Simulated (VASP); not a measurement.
# Mn2ZnAs2 (P-3m1) in VASP: further runs

The runs below take Mn2ZnAs2 through single point, with PBE.

All numbers are computed with VASP 6.6.1; they aren't measurements. Logs are shortened: lines on timing, memory, paths and dates and some standing lists are left out, and cuts for length are marked.

## Step 1: The cell of the first run

It takes space group P-3m1 (No. 164, trigonal). Conventional cell: a = 4.332 Å, b = 4.332 Å, c = 6.945 Å, α = 90.00°, β = 90.00°, γ = 120.00°. Mn (site symmetry 3m) has 4 As at 2.68 to 2.77 Å and 3 Mn at 3.09 Å and 3 Zn at 3.58 Å within 3.6 Å. Zn (site symmetry -3m) has 6 As at 2.98 Å and 6 Mn at 3.58 Å within 3.9 Å. As (site symmetry 3m) has 4 Mn at 2.68 to 2.77 Å and 3 Zn at 2.98 Å within 3.5 Å.

## Step 2: Single point, PBE, collinear spin, antiferromagnetic start

INCAR reads:

```
SYSTEM = Mn2ZnAs2
PREC = Accurate
ENCUT = 520
EDIFF = 1E-6
ISMEAR = 0
SIGMA = 0.1
LREAL = .FALSE.
LASPH = .TRUE.
NELM = 150
ALGO = Normal
ISIF = 2
LWAVE = .FALSE.
LCHARG = .TRUE.
ISPIN = 2
MAGMOM = 4 -4 0 0 0
LORBIT = 11
LMAXMIX = 4
GGA = PE
LVHAR = .TRUE.
NBANDS = 36
KPAR = 2
```

KPOINTS reads:

```
regular mesh
0
G
  12 12 6
  0 0 0
```

POSCAR reads:

```
Mn2ZnAs2
1.0
    4.3315035354      0.0000000000      0.0000000000
   -2.1657517677      3.7511920982      0.0000000000
    0.0000000000      0.0000000000      6.9447757042
Mn Zn As
2 1 2
Direct
    0.3333333333      0.6666666667      0.3694400000
    0.6666666667      0.3333333333      0.6305600000
    0.0000000000      0.0000000000      0.0000000000
    0.3333333333      0.6666666667      0.7679300000
    0.6666666667      0.3333333333      0.2320700000
```

Potentials or basis: VASP PAW PBE potentials, release 64 (Mn_pv, Zn, As).

Command:

```bash
> cat potpaw_PBE.64/Mn_pv/POTCAR potpaw_PBE.64/Zn/POTCAR potpaw_PBE.64/As/POTCAR > POTCAR
> mpirun -np 2 vasp_std > vasp.out
```

OUTCAR:

```text
SYSTEM = Mn2ZnAs2
   PREC = Accurate
   ENCUT = 520
   EDIFF = 1E-6
   ISMEAR = 0
   LREAL = .FALSE.
   LASPH = .TRUE.
   NELM = 150
   ISIF = 2
   ISPIN = 2
   LORBIT = 11
   GGA = PE

 ion  position               nearest neighbor table
   1  0.333  0.667  0.369-   5 2.68   5 2.68   5 2.68   4 2.77   2 3.09   2 3.09   2 3.09
   2  0.667  0.333  0.631-   4 2.68   4 2.68   4 2.68   5 2.77   1 3.09   1 3.09   1 3.09
   3  0.000  0.000  0.000-   4 2.98   5 2.98   4 2.98   5 2.98   5 2.98   4 2.98
   4  0.333  0.667  0.768-   2 2.68   2 2.68   2 2.68   1 2.77   3 2.98   3 2.98   3 2.98
   5  0.667  0.333  0.232-   1 2.68   1 2.68   1 2.68   2 2.77   3 2.98   3 2.98   3 2.98

  LATTYP: Found a hexagonal cell.
 ALAT       =     4.3315035354
 C/A-ratio  =     1.6033175657

  Lattice vectors:

 A1 = (   4.3315035354,   0.0000000000,   0.0000000000)
 A2 = (  -2.1657517677,   3.7511920982,   0.0000000000)
 A3 = (   0.0000000000,   0.0000000000,   6.9447757042)

Analysis of symmetry for initial positions (statically):
=====================================================================
 Subroutine PRICEL returns:
 Original cell was already a primitive cell.

 Routine SETGRP: Setting up the symmetry group for a
 hexagonal supercell.

 Subroutine GETGRP returns: Found 12 space group operations
 (whereof 12 operations were pure point group operations)
 out of a pool of 24 trial point group operations.

The static configuration has the point symmetry D_3d.

Analysis of symmetry for dynamics (positions and initial velocities):
=====================================================================
 Subroutine PRICEL returns:
 Original cell was already a primitive cell.

 Routine SETGRP: Setting up the symmetry group for a
 hexagonal supercell.

 Subroutine GETGRP returns: Found 12 space group operations
 (whereof 12 operations were pure point group operations)
 out of a pool of 24 trial point group operations.

The dynamic configuration has the point symmetry D_3d.

Analysis of structural, dynamic, and magnetic symmetry:
=====================================================================
 Subroutine PRICEL returns:
 Original cell was already a primitive cell.

 Routine SETGRP: Setting up the symmetry group for a
 hexagonal supercell.

 Subroutine GETGRP returns: Found 12 space group operations
 (whereof 12 operations were pure point group operations)
 out of a pool of 24 trial point group operations.

The overall configuration has the point symmetry D_3d.

 Subroutine INISYM returns: Found 12 space group operations
 (whereof 12 operations are pure point group operations),
 and found     1 'primitive' translations

----------------------------------------------------------------------------------------

                                     Primitive cell

  volume of cell :     112.8408

  direct lattice vectors                    reciprocal lattice vectors
     4.331503535  0.000000000  0.000000000     0.230866717  0.133290961  0.000000000
    -2.165751768  3.751192098  0.000000000     0.000000000  0.266581922  0.000000000
     0.000000000  0.000000000  6.944775704     0.000000000  0.000000000  0.143993131

  length of vectors
     4.331503535  4.331503535  6.944775704     0.266581922  0.266581922  0.143993131

  position of ions in fractional coordinates (direct lattice)
     0.333333333  0.666666667  0.369440000
     0.666666667  0.333333333  0.630560000
     0.000000000  0.000000000  0.000000000
     0.333333333  0.666666667  0.767930000
     0.666666667  0.333333333  0.232070000

  ion indices of the primitive-cell ions
   primitive index   ion index
                 1           1
                 2           2
                 3           3
                 4           4
                 5           5

----------------------------------------------------------------------------------------

 KPOINTS: regular mesh

Automatic generation of k-mesh.
 Grid dimensions read from file:
 generate k-points for:   12   12    6

 Generating k-lattice:

  Cartesian coordinates                     Fractional coordinates (reciprocal lattice)
     0.019238893  0.011107580  0.000000000     0.083333333  0.000000000  0.000000000
     0.000000000  0.022215160  0.000000000     0.000000000  0.083333333  0.000000000
     0.000000000  0.000000000  0.023998855     0.000000000  0.000000000  0.166666667

  Length of vectors
     0.022215160  0.022215160  0.023998855

  Shift w.r.t. Gamma in fractional coordinates (k-lattice)
     0.000000000  0.000000000  0.000000000

 Subroutine IBZKPT returns following result:
 ===========================================

 Found    100 irreducible k-points:

 Following reciprocal coordinates:
            Coordinates               Weight
  0.000000  0.000000  0.000000      1.000000
  0.083333  0.000000  0.000000      6.000000
  0.166667 -0.000000  0.000000      6.000000
  0.250000  0.000000  0.000000      6.000000
  0.333333 -0.000000  0.000000      6.000000
  0.416667 -0.000000  0.000000      6.000000
[... 16 lines left out ...]
  0.166667 -0.000000  0.166667      6.000000
  0.000000  0.166667  0.166667      6.000000
 [... further k-points ...]
   k-points           NKPTS =    100   k-points in BZ     NKDIM =    100   number of bands    NBANDS=     36
   number of dos      NEDOS =    301   number of ions     NIONS =      5
   total plane-waves  NPLWV =  55296
   dimension x,y,z NGX =    32 NGY =   32 NGZ =   54
   dimension x,y,z NGXF=    64 NGYF=   64 NGZF=  108
   ions per type =               2   1   2
   NGX,Y,Z   is equivalent  to a cutoff of  12.28, 12.28, 12.93 a.u.
   NGXF,Y,Z  is equivalent  to a cutoff of  24.56, 24.56, 25.85 a.u.
 SYSTEM =  Mn2ZnAs2
   PREC   = accura    normal or accurate (medium, high low for compatibility)
   ISTART =      0    job   : 0-new  1-cont  2-samecut
   ICHARG =      2    charge: 1-file 2-atom 10-const
   ISPIN  =      2    spin polarized calculation?
   LNONCOLLINEAR =      F non collinear calculations
   LSORBIT =      F    spin-orbit coupling
   LASPH  =      T    aspherical Exc in radial PAW
   ENCUT  =  520.0 eV  38.22 Ry    6.18 a.u.   8.05  8.05 12.91*2*pi/ulx,y,z
   NELM   =    150;   NELMIN=  2; NELMDL= -5     # of ELM steps
   EDIFF  = 0.1E-05   stopping-criterion for ELM
   LREAL  =      F    real-space projection
   EDIFFG = 0.1E-04   stopping-criterion for IOM
   NSW    =      0    number of steps for IOM
   IBRION =     -1    ionic relax: 0-MD 1-quasi-New 2-CG
   NFREE  =      0    steps in history (QN), initial steepest desc. (CG)
   ISIF   =      2    stress and relaxation
   ISYM   =      2    0-nonsym 1-usesym 2-fastsym
   POTIM  = 0.5000    time-step for ionic-motion
   TEBEG  =    0.0;   TEEND  =   0.0 temperature during run
   PSTRESS=    0.0 pullay stress
   NELECT =      48.0000    total number of electrons
   NUPDOWN=      -1.0000    fix difference up-down
   EMIN   =  10.00;   EMAX   =-10.00  energy-range for DOS
   EFERMI =   0.00;   METHOD = LEGACY
   ISMEAR =     0;   SIGMA  =   0.10  broadening in eV -4-tet -1-fermi 0-gaus
   EFERMI_NEDOS =   21; number of points for ismear=-14 and -15
   IALGO  =     38    algorithm
   IMIX   =      4    mixing-type and parameters
     AMIX     =   0.40;   BMIX     =  1.00
     AMIX_MAG =   1.60;   BMIX_MAG =  1.00
  volume/ion in A,a.u.               =      22.57       152.30
  Fermi-wavevector in a.u.,A,eV,Ry     =   1.231213  2.326655 20.624872  1.515885
  Thomas-Fermi vector in A             =   2.366031
   LORBIT       =     11    0 simple, 1 ext, 2 COOP (PROOUT), +10 PAW based schemes
   GGA     = PE    functional components
   LHFCALC =     F    Hartree Fock is set to
   AEXX    =    0.0000 exact exchange contribution
   IVDW    =     0    specifies the selected vdW correction
   LEPSILON=     F    determine dielectric tensor
   LRPA    =     F    only Hartree local field effects (RPA)
 spin polarized calculation
 Gauss-broadening in eV      SIGMA  =   0.10
  energy-cutoff  :      520.00
  volume of cell :      112.84
 maximum number of plane-waves:      3062
   NGX = 17   NGY = 17   NGZ = 25

 number of electron      47.9999985 magnetization      -0.0000000

 number of electron      47.9999985 magnetization       0.0000000

 Free energy of the ion-electron system (eV)
  ---------------------------------------------------
  ext. energy  EPLUGINS =         0.00000000
  ---------------------------------------------------
  free energy    TOTEN  =       -27.58746348 eV

  energy without entropy =      -27.57921106  energy(sigma->0) =      -27.58333727

 E-fermi :   3.5413     XC(G=0):  -9.7090

 val. band max:        3.5162034580   @ k =   0.0833   0.0833   0.1667
 cond. band min:       3.5604627749   @ k =  -0.0833   0.5000   0.3333
 fundamental gap:      0.0442593168
 Fermi energy:         3.5413114987

 spin component 1

 k-point     1 :       0.0000    0.0000    0.0000
  band No.  band energies     occupation
      1     -46.9017      1.00000
      2     -46.9017      1.00000
      3     -46.7934      1.00000
      4     -42.6276      1.00000
      5     -42.6276      1.00000
      6     -42.6122      1.00000
[... 925 lines left out ...]
     35       9.1080      0.00000
     36       9.6933      0.00000

 [... further k-points ...]

 spin component 2

 k-point     1 :       0.0000    0.0000    0.0000
  band No.  band energies     occupation
      1     -46.9017      1.00000
      2     -46.9017      1.00000
      3     -46.7934      1.00000
      4     -42.6276      1.00000
      5     -42.6276      1.00000
      6     -42.6122      1.00000
[... 925 lines left out ...]
     35       9.1080      0.00000
     36       9.6933      0.00000

 [... further k-points ...]

------------------------ aborting loop because EDIFF is reached ----------------------------------------

  FORCE on cell =-STRESS in cart. coord.  units (eV):
  Direction    XX          YY          ZZ          XY          YZ          ZX
  --------------------------------------------------------------------------------------
  -------------------------------------------------------------------------------------
  Total       -5.8122354     -5.8122354     -6.6871764     -0.0000000     -0.0000000      0.0000000
  in kB      -82.5253879    -82.5253879    -94.9482926     -0.0000000     -0.0000000      0.0000000
  external PRESSURE =     -86.6663561 kB  Pullay stress =       0.0000000 kB

 VOLUME and BASIS-vectors are now :
 -----------------------------------------------------------------------------
  energy-cutoff  :      520.00
  volume of cell :      112.84
      direct lattice vectors                 reciprocal lattice vectors
     4.331503535  0.000000000  0.000000000     0.230866717  0.133290961  0.000000000
    -2.165751768  3.751192098  0.000000000     0.000000000  0.266581922  0.000000000
     0.000000000  0.000000000  6.944775704     0.000000000  0.000000000  0.143993131

 POSITION                                       TOTAL-FORCE (eV/Angst)
 -----------------------------------------------------------------------------------
     -0.00000      2.50079      2.56568         0.000000      0.000000      0.315742
      2.16575      1.25040      4.37910        -0.000000     -0.000000     -0.315742
      0.00000      0.00000      0.00000        -0.000000      0.000000      0.000000
     -0.00000      2.50079      5.33310        -0.000000      0.000000     -0.661762
      2.16575      1.25040      1.61167        -0.000000      0.000000      0.661762
 -----------------------------------------------------------------------------------
    total drift:                                0.000000      0.000000      0.000000

  FREE ENERGIE OF THE ION-ELECTRON SYSTEM (eV)
  ---------------------------------------------------
  free  energy   TOTEN  =       -27.5874634798 eV

  energy  without entropy=      -27.5792110616  energy(sigma->0) =      -27.58333727

 total charge

# of ion       s       p       d       tot
------------------------------------------
    1        0.264   6.161   4.914  11.339
    2        0.264   6.161   4.914  11.339
    3        0.526   0.214   9.762  10.502
    4        1.236   1.462   0.023   2.721
    5        1.236   1.462   0.023   2.721
--------------------------------------------------
tot          3.526  15.459  19.637  38.621

 magnetization (x)

# of ion       s       p       d       tot
------------------------------------------
    1        0.053   0.041   3.926   4.021
    2       -0.053  -0.041  -3.926  -4.021
    3        0.000   0.000   0.000   0.000
    4       -0.006   0.022  -0.005   0.010
    5        0.006  -0.022   0.005  -0.010
--------------------------------------------------
tot          0.000   0.000   0.000   0.000
```

It took 4.3 min on 2 MPI ranks of Intel Xeon Platinum 8559C (Emerald Rapids), shared host; peak memory 0.69 GiB.

Results:

| Item | Value |
| --- | --- |
| Free energy | -27.5875 eV |
| Pressure | -8.7 GPa |
| Largest force | 0.662 eV/Å |
| Band gap on the k mesh | zero (filled and empty bands overlap) |
| Net moment | 0.00 μB per cell |
| Site moments | Mn +4.02, -4.02; Zn +0.00; As +0.01, -0.01 μB |
| Valence electrons inside the program's atomic spheres | Mn 11.34; Zn 10.50; As 2.72 |

Forces in eV/Å, atoms in the order of the input:
```
Mn   0.000  0.000  0.316
Mn   0.000  0.000 -0.316
Zn   0.000  0.000  0.000
As   0.000  0.000 -0.662
As   0.000  0.000  0.662
```

Levels at points of the mesh, in eV from the Fermi level:
Spin up:
```tsv
k point	band 22	band 23	band 24	band 25	band 26	band 27
(0.00, 0.00, 0.00)	-0.39	-0.31	0.36	0.36	0.95	0.95
(0.50, 0.00, 0.00)	-2.09	-1.38	-0.77	0.26	0.74	1.04
(0.00, 0.00, 0.50)	-1.49	0.20	0.20	0.95	1.26	1.26
(0.50, 0.00, 0.50)	-1.59	-1.19	-1.10	-0.13	0.73	1.13
```
Spin down:
```tsv
k point	band 22	band 23	band 24	band 25	band 26	band 27
(0.00, 0.00, 0.00)	-0.39	-0.31	0.36	0.36	0.95	0.95
(0.50, 0.00, 0.00)	-2.09	-1.38	-0.77	0.26	0.74	1.04
(0.00, 0.00, 0.50)	-1.49	0.20	0.20	0.95	1.26	1.26
(0.50, 0.00, 0.50)	-1.59	-1.19	-1.10	-0.13	0.73	1.13
```

Caveat: the cell stands under tension; the antiferromagnetic order is the one typed at the start, and another may lie lower.

## Step 3: Single point, PBE

This run uses another cell than the first one, of 19.89 Å³/atom.

INCAR reads:

```
PREC = Accurate
ENCUT = 520
EDIFF = 1E-6
ISMEAR = 0
SIGMA = 0.1
LREAL = F
LASPH = T
NELM = 60
ALGO = Fast
ISIF = 2
LWAVE = F
LCHARG = F
GGA = PE
NBANDS = 32
```

KPOINTS reads:

```
regular mesh
0
Gamma
  12 12 6
```

POSCAR, as its differences from that of step 2:

```diff
@@ -2,5 +2,5 @@
 1.0
-    4.3315035354      0.0000000000      0.0000000000
-   -2.1657517677      3.7511920982      0.0000000000
-    0.0000000000      0.0000000000      6.9447757042
+    4.1529412166      0.0000000000      0.0000000000
+   -2.0764706083      3.5965525940      0.0000000000
+    0.0000000000      0.0000000000      6.6584836019
 Mn Zn As
```

Potentials or basis: VASP PAW PBE potentials, release 64 (Mn_pv, Zn, As).

Command:

```bash
> cat potpaw_PBE.64/Mn_pv/POTCAR potpaw_PBE.64/Zn/POTCAR potpaw_PBE.64/As/POTCAR > POTCAR
> mpirun -np 1 vasp_std > vasp.out
```

Wall time 4.2 min (1 thread of Intel Xeon 8481C, shared host); peak memory 0.45 GiB.

Results (log left out):

* Free energy: -25.6862 eV
* Pressure: -17.2 GPa
* Largest force: 2.005 eV/Å
* Band gap on the k mesh: zero (bands 24 and 25 overlap by 0.22 eV)

Forces in eV/Å, atoms in the order of the input:
```
Mn   0.000  0.000  0.862
Mn   0.000  0.000 -0.862
Zn   0.000  0.000  0.000
As   0.000  0.000 -2.005
As   0.000  0.000  2.005
```

Stress tensor (GPa, compression positive):
```
-16.34   0.00   0.00
  0.00 -16.34   0.00
  0.00   0.00 -19.08
```

Levels at points of the mesh, in eV from the Fermi level:
```csv
k point,band 22,band 23,band 24,band 25,band 26,band 27
"(0.00, 0.00, 0.00)",0.02,0.02,0.02,0.55,1.67,1.79
"(0.50, 0.00, 0.00)",-0.52,-0.26,-0.07,0.07,0.09,0.18
"(0.00, 0.00, 0.50)",-0.04,0.07,0.07,0.56,1.77,1.77
"(0.50, 0.00, 0.50)",-0.74,-0.52,-0.07,-0.02,0.18,0.38
```

Caveat: the cell stands under tension; the run has no spin polarisation; forces of over 1 eV/Å act on the atoms, so gaps and moduli don't describe the material at rest. Spin polarisation is off, so any magnetic state and its effect on volume and gap are missing.

(Part 1 of 2 ends here.)

The gap in the log of VASP goes by the Fermi energy; the results here count the filled bands.